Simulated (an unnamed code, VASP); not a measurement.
## KNaBr2 in VASP and in the unnamed code

The input INCAR:

```
SYSTEM = KNaBr2
ALGO = Normal
EDIFF = 1E-7
ENCUT = 520
GGA = PE
ISIF = 2
ISMEAR = -1
LASPH = .TRUE.
LCHARG = .TRUE.
LELF = .TRUE.
LREAL = .FALSE.
LVHAR = .TRUE.
LWAVE = .FALSE.
NBANDS = 23
NELM = 100
PREC = Accurate
SIGMA = 0.02
```

Contents of KPOINTS:

```
k-points
0
G
  8 8 8
  0 0 0
```

File POSCAR:

```
KNaBr2
1.0
    2.2092103926      1.2754882149      7.3202980050
   -2.2092103926      1.2754882149      7.3202980050
    0.0000000000     -2.5509764297      7.3202980050
Na K Br
1 1 2
Direct
    1.0000000000      0.0000000000      0.0000000000
    0.5000000000      0.5000000000      0.5000000000
    0.2587245871      0.2587245871      0.2587245871
    0.7412754129      0.7412754129      0.7412754129
```

Input for the unnamed code:

```yaml
crystal:
  lattice:
    - [2.2092103926, 1.2754882149, 7.320298005]
    - [-2.2092103926, 1.2754882149, 7.320298005]
    - [0.0, -2.5509764297, 7.320298005]
  atoms:
    - { symbol: Na, position: [1.0, 0.0, 0.0] }
    - { symbol: K, position: [0.5, 0.5, 0.5] }
    - { symbol: Br, position: [0.2587245871, 0.2587245871, 0.2587245871] }
    - { symbol: Br, position: [0.7412754129, 0.7412754129, 0.7412754129] }
kpoints:
  mp_grid: { grid: [8, 8, 8] }
  band_path:
    path:
      - [[0.0, 0.0, 0.0], [0.5, 0.5, 0.5], [0.813093631104, 0.186906368896, 0.5]]
      - [[0.5, -0.186906368896, 0.186906368896], [0.5, 0.0, 0.0], [0.0, 0.0, 0.0], [0.343453184448, -0.343453184448, 0.0]]
      - [[0.656546815552, 0.0, 0.343453184448], [0.5, 0.0, 0.5], [0.0, 0.0, 0.0]]
    npoints: 10
hamiltonian:
  xc: pbe
scf:
  occupations: { method: fermi_dirac, width: 0.02 }
  n_extra_bands: 5
output:
  forces: true
  stress: true
  eigenvalues: true
```

Alike in both runs: task single point; functional PBE; k mesh 8 × 8 × 8; occupations fermi-dirac, width 0.02 eV; no spin polarisation.

|  | VASP | unnamed code |
| --- | --- | --- |
| version | VASP 6.6.1 | unnamed code |
| potentials or method | VASP PAW PBE potentials, release 64 (Na_pv, K_sv, Br) | plane waves, PAW |
| plane-wave cutoff (eV) | 520 | 420 |
| valence electrons in the cell | 30 | 32 |

```tsv
	VASP	unnamed code	unnamed code less VASP
gap on the k mesh at the Fermi level (eV)	4.26	4.26	+0.001
pressure (GPa)	0.8	0.8	-0.03
```

VASP's potentials hold 30 valence electrons a cell and the unnamed code's 32, so a difference there can come from the potentials and not from the codes.
